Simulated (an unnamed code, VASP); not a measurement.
## Two plane-wave programs on BN

Contents of POSCAR:

```
BN
1.0
    2.5687607817      0.0000000000      0.0000000000
   -1.2843803908      2.2246120932      0.0000000000
    0.0000000000      0.0000000000      4.2022677026
B N
2 2
Direct
    0.3333333333      0.6666666667     -0.0003314317
    0.6666666667      0.3333333333      0.4996685683
    0.3333333333      0.6666666667      0.3743314317
    0.6666666667      0.3333333333      0.8743314317
```

The input INCAR.step1:

```
PREC = Accurate
ENCUT = 580
ISMEAR = 0
SIGMA = 0.02
LREAL = F
LASPH = T
NELM = 120
GGA = PE
ALGO = Normal
EDIFF = 1E-5
LWAVE = T
LCHARG = F
GGA_COMPAT = F
IBRION = 2
EDIFFG = -0.01
NELMIN = 4
NSW = 100
```

File INCAR.step2:

```
PREC = Accurate
ENCUT = 580
EDIFF = 1E-7
ISMEAR = 0
SIGMA = 0.02
LREAL = F
LASPH = T
NELM = 120
ALGO = Normal
ISIF = 2
LWAVE = F
LCHARG = F
METAGGA = R2SCAN
LMIXTAU = T
IBRION = 2
NSW = 60
EDIFFG = -0.002
ISTART = 1
GGA_COMPAT = F
NELMIN = 4
```

KPOINTS

```
Automatic mesh
0
Gamma
  9 9 6
```

Input for the unnamed code:

```yaml
crystal:
  lattice:
    - [2.5687607817, 0.0, 0.0]
    - [-1.2843803908, 2.2246120932, 0.0]
    - [0.0, 0.0, 4.2022677026]
  atoms:
    - { symbol: B, position: [0.3333333333, 0.6666666667, -0.0003314317] }
    - { symbol: B, position: [0.6666666667, 0.3333333333, 0.4996685683] }
    - { symbol: "N", position: [0.3333333333, 0.6666666667, 0.3743314317] }
    - { symbol: "N", position: [0.6666666667, 0.3333333333, 0.8743314317] }
basis:
  ecutwfc: 500
kpoints:
  mp_grid: { grid: [9, 9, 6] }
hamiltonian:
  xc: r2scan
  pseudopotentials: { kind: paw, paw: { folder: soft_1 } }
scf:
  occupations: { method: gaussian, width: 0.02 }
output:
  forces: true
  stress: true
  eigenvalues: true
relax:
  adjacent_minimum: "off"
  f_tol: 0.002
  max_steps: 40
```

Change from the starting cell: strained cell.

Alike in both runs: task relaxation of the atoms; functional r2SCAN; k mesh 9 × 9 × 6; occupations gaussian, width 0.02 eV; no spin polarisation.

```csv
,VASP,unnamed code
version,VASP 6.6.1,unnamed code
potentials or method,"VASP PAW PBE potentials, release 64 (B, N)","scalar-relativistic, plane waves, PAW"
plane-wave cutoff (eV),580,500
valence electrons in the cell,16,16
```

|  | VASP | unnamed code | unnamed code less VASP |
| --- | --- | --- | --- |
| gap on the k mesh at the Fermi level, each at its own relaxed structure (eV) | 5.79 | 5.81 | +0.024 |

VASP's potentials were made for PBE, not for r2SCAN. The unnamed code's warnings: stress scf threshold loose.

Noted on VASP's run: the relaxation stopped at its first step, so nothing moved.

Run times:

- unnamed code: 3.1 s of wall time on 4 threads of an Arm Neoverse V1, started by `dft run input.yaml --threads 4 --pin off --max-ram 10240MiB --backend cpu --events-out ev --progress --plain --runs-dir out`.

Each time is that of a single run on a shared host, so it is rough. The unnamed code's time covers its whole relaxation, of 2 steps. The unnamed code was a development build.
